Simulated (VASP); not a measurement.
The system is Mg.

```
Mg
1.0
    -2.27318    2.27318    4.24221
     2.27318   -2.27318    4.24221
     2.27318    2.27318   -4.24221
Mg
3
Direct
  0.50000 0.50000 0.00000
  0.25000 0.75000 0.50000
  0.75000 0.25000 0.50000
```

This cell differs from its parent crystal: atoms taken out.

```yaml
Program: VASP 6.6.1
Task: relaxation of cell and atoms
Functional: PBE
Potentials_or_basis: VASP PAW PBE potentials, release 64 (Mg)
Cutoff: 600 eV
k_mesh: 6 × 6 × 6
Occupations: gaussian, width 0.1 eV
Spin: no spin polarisation
```

At the start: pressure -1.0 GPa; volume 29.23 Å³/atom.

Q: How do energy, volume and symmetry change on relaxing?

A: Over 6 steps the energy falls by 5.0 meV/atom and the volume is 27.94 Å³/atom (-4.4 %); space group I4/mmm (No. 139, to 0.1 Å) before and after.

The path:
| step | energy change (eV) | largest force (eV/Å) | pressure (GPa) | volume (Å³) |
| --- | --- | --- | --- | --- |
| 1 | 0.0000 | 0.0000 | -1.01 | 87.68 |
| 2 | -0.0111 | 0.0000 | -0.42 | 85.37 |
| 3 | -0.0135 | 0.0000 | 0.02 | 83.87 |
| 4 | -0.0135 | 0.0000 | 0.05 | 83.77 |
| 5 | -0.0141 | 0.0000 | 0.04 | 83.79 |
| 6 | -0.0151 | 0.0000 | 0.01 | 83.83 |

Final structure:
```
Mg
1.0
    -2.22124    2.22124    4.24768
     2.22124   -2.22124    4.24768
     2.22124    2.22124   -4.24768
Mg
3
Direct
  0.50000 0.50000 0.00000
  0.25000 0.75000 0.50000
  0.75000 0.25000 0.50000
```

Caveat: the cell differs from its parent crystal (atoms taken out).

Timing: the PBE cell relaxation behind this (3 atoms in its input) took 2 min (wall time) on one MPI rank of Intel Xeon Platinum 8375C (Ice Lake). Launch command: `mpirun -np 1 vasp_std > vasp.out`. The host was shared with other jobs, which can slow a run.
